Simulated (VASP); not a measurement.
# AlN (P6_3mc) in VASP: single point with PBE

Aim: the single point of AlN with PBE.

All numbers are computed with VASP 6.6.1; they aren't measurements. Logs are shortened: lines on timing, memory, paths and dates and some standing lists are left out, and cuts for length are marked.

### 1 The cell of the first run

The structure is hexagonal, space group P6_3mc (No. 186). Conventional cell: a = 3.130 Å, b = 3.130 Å, c = 5.018 Å, α = 90.00°, β = 90.00°, γ = 120.00°. Within 2.5 Å of Al (site symmetry 3m) lie 4 N at 1.90 to 1.91 Å. Within 2.5 Å of N (site symmetry 3m) lie 4 Al at 1.90 to 1.91 Å.

### 2 Single point, PBE

Input file INCAR:

```
SYSTEM = AlN
  ALGO = Normal
  EDIFF = 1E-6
  ENCUT = 600
  GGA = PE
  GGA_COMPAT = .False.
  ISIF = 2
  ISMEAR = 0
  LASPH = .True.
  LCHARG = .True.
  LELF = .True.
  LREAL = .False.
  LVHAR = .True.
  LWAVE = .False.
  NBANDS = 16
  NELM = 120
  PREC = Accurate
  SIGMA = 0.02
```

Input file KPOINTS:

```
k-points
0
Gamma
  9 9 6
  0 0 0
```

Input file POSCAR:

```
AlN
1.0
    3.1302445502      0.0000000000      0.0000000000
   -1.5651222751      2.7108713006      0.0000000000
    0.0000000000      0.0000000000      5.0180770378
Al N
2 2
Direct
    0.3333333333      0.6666666667     -0.0017696860
    0.6666666667      0.3333333333      0.4982303140
    0.3333333333      0.6666666667      0.3797696860
    0.6666666667      0.3333333333      0.8797696860
```

Potentials or basis: VASP PAW PBE potentials, release 64 (Al, N).

The run is started by

```
$ cat potpaw_PBE.64/Al/POTCAR potpaw_PBE.64/N/POTCAR > POTCAR
$ mpirun -np 1 vasp_std > vasp.out
```

OUTCAR:

```text
SYSTEM = AlN
   EDIFF = 1E-6
   ENCUT = 600
   GGA = PE
   ISIF = 2
   ISMEAR = 0
   LASPH = .True.
   LREAL = .False.
   NELM = 120
   PREC = Accurate

 ion  position               nearest neighbor table
   1  0.333  0.667  0.998-   4 1.90   4 1.90   4 1.90   3 1.91   2 3.09   2 3.09   2 3.09   2 3.09
                             2 3.09   2 3.09
   2  0.667  0.333  0.498-   3 1.90   3 1.90   3 1.90   4 1.91   1 3.09   1 3.09   1 3.09   1 3.09
                             1 3.09   1 3.09
   3  0.333  0.667  0.380-   2 1.90   2 1.90   2 1.90   1 1.91
   4  0.667  0.333  0.880-   1 1.90   1 1.90   1 1.90   2 1.91

  LATTYP: Found a hexagonal cell.
 ALAT       =     3.1302445502
 C/A-ratio  =     1.6030942495

  Lattice vectors:

 A1 = (   3.1302445502,   0.0000000000,   0.0000000000)
 A2 = (  -1.5651222751,   2.7108713006,   0.0000000000)
 A3 = (   0.0000000000,   0.0000000000,   5.0180770378)

Analysis of symmetry for initial positions (statically):
=====================================================================
 Subroutine PRICEL returns:
 Original cell was already a primitive cell.

 Routine SETGRP: Setting up the symmetry group for a
 hexagonal supercell.

 Subroutine GETGRP returns: Found 12 space group operations
 (whereof  6 operations were pure point group operations)
 out of a pool of 24 trial point group operations.

The static configuration has the point symmetry C_3v.
 The point group associated with its full space group is C_6v.

Analysis of symmetry for dynamics (positions and initial velocities):
=====================================================================
 Subroutine PRICEL returns:
 Original cell was already a primitive cell.

 Routine SETGRP: Setting up the symmetry group for a
 hexagonal supercell.

 Subroutine GETGRP returns: Found 12 space group operations
 (whereof  6 operations were pure point group operations)
 out of a pool of 24 trial point group operations.

The dynamic configuration has the point symmetry C_3v.
 The point group associated with its full space group is C_6v.

 Subroutine INISYM returns: Found 12 space group operations
 (whereof  6 operations are pure point group operations),
 and found     1 'primitive' translations

----------------------------------------------------------------------------------------

                                     Primitive cell

  volume of cell :      42.5818

  direct lattice vectors                    reciprocal lattice vectors
     3.130244550  0.000000000  0.000000000     0.319463858  0.184442544  0.000000000
    -1.565122275  2.710871301  0.000000000     0.000000000  0.368885089  0.000000000
     0.000000000  0.000000000  5.018077038     0.000000000  0.000000000  0.199279523

  length of vectors
     3.130244550  3.130244550  5.018077038     0.368885089  0.368885089  0.199279523

  position of ions in fractional coordinates (direct lattice)
     0.333333333  0.666666667  0.998230314
     0.666666667  0.333333333  0.498230314
     0.333333333  0.666666667  0.379769686
     0.666666667  0.333333333  0.879769686

  ion indices of the primitive-cell ions
   primitive index   ion index
                 1           1
                 2           2
                 3           3
                 4           4

----------------------------------------------------------------------------------------

 KPOINTS: k-points

Automatic generation of k-mesh.
 Grid dimensions read from file:
 generate k-points for:    9    9    6

 Generating k-lattice:

  Cartesian coordinates                     Fractional coordinates (reciprocal lattice)
     0.035495984  0.020493616  0.000000000     0.111111111  0.000000000  0.000000000
     0.000000000  0.040987232  0.000000000     0.000000000  0.111111111  0.000000000
     0.000000000  0.000000000  0.033213254     0.000000000  0.000000000  0.166666667

  Length of vectors
     0.040987232  0.040987232  0.033213254

  Shift w.r.t. Gamma in fractional coordinates (k-lattice)
     0.000000000  0.000000000  0.000000000

 Subroutine IBZKPT returns following result:
 ===========================================

 Found     48 irreducible k-points:

 Following reciprocal coordinates:
            Coordinates               Weight
  0.000000  0.000000  0.000000      1.000000
  0.111111  0.000000  0.000000      6.000000
  0.222222 -0.000000  0.000000      6.000000
  0.333333 -0.000000  0.000000      6.000000
  0.444444 -0.000000  0.000000      6.000000
  0.111111  0.111111  0.000000      6.000000
[... 16 lines left out ...]
  0.333333  0.222222  0.166667     24.000000
  0.333333  0.333333  0.166667      4.000000
 [... further k-points ...]
   k-points           NKPTS =     48   k-points in BZ     NKDIM =     48   number of bands    NBANDS=     16
   number of dos      NEDOS =    301   number of ions     NIONS =      4
   total plane-waves  NPLWV =  31360
   dimension x,y,z NGX =    28 NGY =   28 NGZ =   40
   dimension x,y,z NGXF=    56 NGYF=   56 NGZF=   80
   ions per type =               2   2
   NGX,Y,Z   is equivalent  to a cutoff of  14.87, 14.87, 13.25 a.u.
   NGXF,Y,Z  is equivalent  to a cutoff of  29.74, 29.74, 26.50 a.u.
 SYSTEM =  AlN
   PREC   = accura    normal or accurate (medium, high low for compatibility)
   ISTART =      0    job   : 0-new  1-cont  2-samecut
   ICHARG =      2    charge: 1-file 2-atom 10-const
   ISPIN  =      1    spin polarized calculation?
   LNONCOLLINEAR =      F non collinear calculations
   LSORBIT =      F    spin-orbit coupling
   LASPH  =      T    aspherical Exc in radial PAW
   ENCUT  =  600.0 eV  44.10 Ry    6.64 a.u.   6.25  6.25 10.02*2*pi/ulx,y,z
   NELM   =    120;   NELMIN=  2; NELMDL= -5     # of ELM steps
   EDIFF  = 0.1E-05   stopping-criterion for ELM
   LREAL  =      F    real-space projection
   EDIFFG = 0.1E-04   stopping-criterion for IOM
   NSW    =      0    number of steps for IOM
   IBRION =     -1    ionic relax: 0-MD 1-quasi-New 2-CG
   NFREE  =      0    steps in history (QN), initial steepest desc. (CG)
   ISIF   =      2    stress and relaxation
   ISYM   =      2    0-nonsym 1-usesym 2-fastsym
   POTIM  = 0.5000    time-step for ionic-motion
   TEBEG  =    0.0;   TEEND  =   0.0 temperature during run
   PSTRESS=    0.0 pullay stress
   NELECT =      16.0000    total number of electrons
   NUPDOWN=      -1.0000    fix difference up-down
   EMIN   =  10.00;   EMAX   =-10.00  energy-range for DOS
   EFERMI =   0.00;   METHOD = LEGACY
   ISMEAR =     0;   SIGMA  =   0.02  broadening in eV -4-tet -1-fermi 0-gaus
   EFERMI_NEDOS =   21; number of points for ismear=-14 and -15
   IALGO  =     38    algorithm
   IMIX   =      4    mixing-type and parameters
     AMIX     =   0.40;   BMIX     =  1.00
     AMIX_MAG =   1.60;   BMIX_MAG =  1.00
  volume/ion in A,a.u.               =      10.65        71.84
  Fermi-wavevector in a.u.,A,eV,Ry     =   1.181336  2.232401 18.987665  1.395554
  Thomas-Fermi vector in A             =   2.317611
   LORBIT       =      0    0 simple, 1 ext, 2 COOP (PROOUT), +10 PAW based schemes
   GGA     = PE    functional components
   LHFCALC =     F    Hartree Fock is set to
   AEXX    =    0.0000 exact exchange contribution
   IVDW    =     0    specifies the selected vdW correction
   LEPSILON=     F    determine dielectric tensor
   LRPA    =     F    only Hartree local field effects (RPA)
 non-spin polarized calculation
 Gauss-broadening in eV      SIGMA  =   0.02
  energy-cutoff  :      600.00
  volume of cell :       42.58
 maximum number of plane-waves:      1448
 NGX is ok and might be reduce to    28

 number of electron      15.9999999 magnetization

 Free energy of the ion-electron system (eV)
  ---------------------------------------------------
  ext. energy  EPLUGINS =         0.00000000
  ---------------------------------------------------
  free energy    TOTEN  =       -29.78354487 eV

  energy without entropy =      -29.78354487  energy(sigma->0) =      -29.78354487

 E-fermi :   6.1328     XC(G=0): -10.8269

 val. band max:        5.9638647169   @ k =   0.0000   0.0000   0.0000
 cond. band min:      10.0070163481   @ k =   0.0000   0.0000   0.0000
 fundamental gap:      4.0431516312
 Fermi energy:         6.1328121255

 k-point     1 :       0.0000    0.0000    0.0000
  band No.  band energies     occupation
      1      -9.1042      2.00000
      2      -7.0217      2.00000
      3       0.0582      2.00000
      4       5.1184      2.00000
      5       5.1184      2.00000
      6       5.7611      2.00000
[... 8 lines left out ...]
     15      18.9290      0.00000
     16      18.9290      0.00000

 k-point     2 :       0.1111    0.0000    0.0000
  band No.  band energies     occupation
      1      -8.9509      2.00000
      2      -6.9359      2.00000
      3       0.2421      2.00000
      4       4.4216      2.00000
      5       4.9248      2.00000
      6       5.0807      2.00000
[... 8 lines left out ...]
     15      18.8006      0.00000
     16      18.9655      0.00000

 k-point     3 :       0.2222   -0.0000    0.0000
  band No.  band energies     occupation
      1      -8.5165      2.00000
      2      -6.7211      2.00000
      3       0.7761      2.00000
      4       2.9398      2.00000
      5       3.8348      2.00000
      6       4.5251      2.00000
[... 8 lines left out ...]
     15      17.9668      0.00000
     16      18.7757      0.00000

 k-point     4 :       0.3333   -0.0000    0.0000
  band No.  band energies     occupation
      1      -7.8924      2.00000
      2      -6.5135      2.00000
      3       1.5080      2.00000
      4       1.6157      2.00000
      5       2.6726      2.00000
      6       4.1523      2.00000
[... 8 lines left out ...]
     15      17.8605      0.00000
     16      20.1796      0.00000
[... 324 lines left out ...]
 k-point    22 :       0.2222    0.2222    0.1667
  band No.  band energies     occupation
      1      -7.4966      2.00000
      2      -6.5258      2.00000
      3       1.4300      2.00000
      4       1.6689      2.00000
      5       2.9215      2.00000
      6       3.3393      2.00000
[... 8 lines left out ...]
     15      18.0217      0.00000
     16      20.7288      0.00000

 k-point    23 :       0.3333    0.2222    0.1667
  band No.  band energies     occupation
      1      -6.9936      2.00000
      2      -6.5156      2.00000
      3       1.0403      2.00000
      4       1.6982      2.00000
      5       2.5103      2.00000
      6       3.5100      2.00000
[... 8 lines left out ...]
     15      18.5942      0.00000
     16      20.5483      0.00000

 k-point    24 :       0.3333    0.3333    0.1667
  band No.  band energies     occupation
      1      -6.6633      2.00000
      2      -6.6633      2.00000
      3       1.3507      2.00000
      4       1.8322      2.00000
      5       1.8322      2.00000
      6       3.3220      2.00000
[... 8 lines left out ...]
     15      18.9132      0.00000
     16      20.7949      0.00000

 [... further k-points ...]

------------------------ aborting loop because EDIFF is reached ----------------------------------------

  FORCE on cell =-STRESS in cart. coord.  units (eV):
  Direction    XX          YY          ZZ          XY          YZ          ZX
  --------------------------------------------------------------------------------------
  -------------------------------------------------------------------------------------
  Total       -0.1063084     -0.1063084     -0.0913542      0.0000000     -0.0000000      0.0000000
  in kB       -3.9999410     -3.9999410     -3.4372791      0.0000000     -0.0000000      0.0000000
  external PRESSURE =      -3.8123870 kB  Pullay stress =       0.0000000 kB

 VOLUME and BASIS-vectors are now :
 -----------------------------------------------------------------------------
  energy-cutoff  :      600.00
  volume of cell :       42.58
      direct lattice vectors                 reciprocal lattice vectors
     3.130244550  0.000000000  0.000000000     0.319463858  0.184442544  0.000000000
    -1.565122275  2.710871301  0.000000000     0.000000000  0.368885089  0.000000000
     0.000000000  0.000000000  5.018077038     0.000000000  0.000000000  0.199279523

 POSITION                                       TOTAL-FORCE (eV/Angst)
 -----------------------------------------------------------------------------------
     -0.00000      1.80725      5.00920        -0.000000     -0.000000      0.000717
      1.56512      0.90362      2.50016        -0.000000      0.000000      0.000717
     -0.00000      1.80725      1.90571         0.000000      0.000000     -0.000717
      1.56512      0.90362      4.41475        -0.000000      0.000000     -0.000717
 -----------------------------------------------------------------------------------
    total drift:                               -0.000000      0.000000      0.000460

  FREE ENERGIE OF THE ION-ELECTRON SYSTEM (eV)
  ---------------------------------------------------
  free  energy   TOTEN  =       -29.7835448676 eV

  energy  without entropy=      -29.7835448676  energy(sigma->0) =      -29.78354487
```

Wall time 37 s (1 thread of Intel Xeon 8481C, shared host); peak memory 0.19 GiB.

What came out:

| Item | Value |
| --- | --- |
| Free energy | -29.7835 eV |
| Pressure | -0.4 GPa |
| Band gap on the k mesh | 4.04 eV |

Levels at points of the mesh, in eV from the valence-band top:
```
           k point  band 4  band 5  band 6  band 7  band 8  band 9  band 10  band 11  band 12  band 13
(0.00, 0.00, 0.00)   -0.85   -0.85   -0.20   -0.20    0.00    4.04     6.51    10.46    11.03    11.03
(0.00, 0.00, 0.50)   -3.30   -0.53   -0.53   -0.53   -0.53    6.31     6.31    10.17    10.17    11.34
```
